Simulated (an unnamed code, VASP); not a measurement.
**Si: VASP beside the unnamed code**

INCAR

```
PREC     = Accurate       # precision mode
ENCUT    = 520            # plane-wave cutoff, eV
EDIFF    = 1E-6           # SCF threshold, eV
ISMEAR   = 0              # smearing method
SIGMA    = 0.03           # smearing width, eV
LREAL    = False          # projectors in reciprocal space
LASPH    = True           # aspherical terms in the spheres
NELM     = 80             # most SCF steps
ALGO     = Normal         # electronic algorithm
ISIF     = 2              # what is computed and relaxed
LWAVE    = False          # write WAVECAR
LCHARG   = True           # write CHGCAR
GGA      = CA             # functional
LELF     = True           # ELF
LVHAR    = True         
NBANDS   = 16             # bands
```

KPOINTS

```
Automatic mesh
0
Gamma
  12 12 6
```

Contents of POSCAR:

```
Si
1.0
    4.0952913888      0.0000000000      0.0000000000
   -2.0476456944      3.5466263786      0.0000000000
    0.0000000000      0.0000000000      5.4192990949
Si
4
Direct
    0.3333333333      0.6666666667      0.0868883759
    0.6666666667      0.3333333333      0.5868883759
    0.3333333333      0.6666666667      0.4131116241
    0.6666666667      0.3333333333      0.9131116241
```

Input for the unnamed code:

```yaml
crystal:
  lattice:
    - [4.0952913888, 0.0, 0.0]
    - [-2.0476456944, 3.5466263786, 0.0]
    - [0.0, 0.0, 5.4192990949]
  atoms:
    - { symbol: Si, position: [0.3333333333, 0.6666666667, 0.0868883759] }
    - { symbol: Si, position: [0.6666666667, 0.3333333333, 0.5868883759] }
    - { symbol: Si, position: [0.3333333333, 0.6666666667, 0.4131116241] }
    - { symbol: Si, position: [0.6666666667, 0.3333333333, 0.9131116241] }
basis:
  ecutwfc: 420
kpoints:
  mp_grid: { grid: [12, 12, 6] }
hamiltonian:
  xc: lda
  pseudopotentials: { kind: paw, paw: { folder: soft_1 } }
scf:
  occupations: { method: gaussian, width: 0.03 }
output:
  forces: true
  stress: true
  eigenvalues: true
```

Alike in both runs: task single point; functional LDA; k mesh 12 × 12 × 6; occupations gaussian, width 0.03 eV; no spin polarisation.

```csv
,VASP,unnamed code
version,VASP 6.6.1,unnamed code
potentials or method,"VASP PAW LDA potentials, release 64 (Si)","scalar-relativistic, plane waves, PAW"
plane-wave cutoff (eV),520,420
valence electrons in the cell,16,16
```

VASP gave:

```
gap on the k mesh at the Fermi level (eV) : none
rms of the force components (eV/Å)        : 9.520
```

Problem. Which values does the unnamed code return?

Solution. gap on the k mesh at the Fermi level (eV): none; rms of the force components (eV/Å): 9.611.

The unnamed code warns that its potentials were made for another functional, while VASP's fit it. LDA's correlation is that of Perdew and Zunger in VASP and of Perdew and Wang (1992) in the unnamed code. Atom by atom the forces differ by 0.091 eV/Å (rms over components). A gap of «none» marks a metal or a gap that the smearing closes.

Run times:

|  | VASP | unnamed code |
| --- | --- | --- |
| wall time | not given | 4.4 s |
| run on | 1 core | 2 threads |
| processor | AMD EPYC 9R45 (Zen 5) | Arm Neoverse N1 |
| launch command | `mpirun -np 1 vasp_std > vasp.out` | `dft run input.yaml --threads 2 --pin off --max-ram 4096MiB --backend cpu --events-out ev --progress --plain --runs-dir out` |

Each run was timed once on a shared host, so it is rough. A run may also have computed things that aren't shown. The unnamed code was a development build. These times show the scale of the cost.
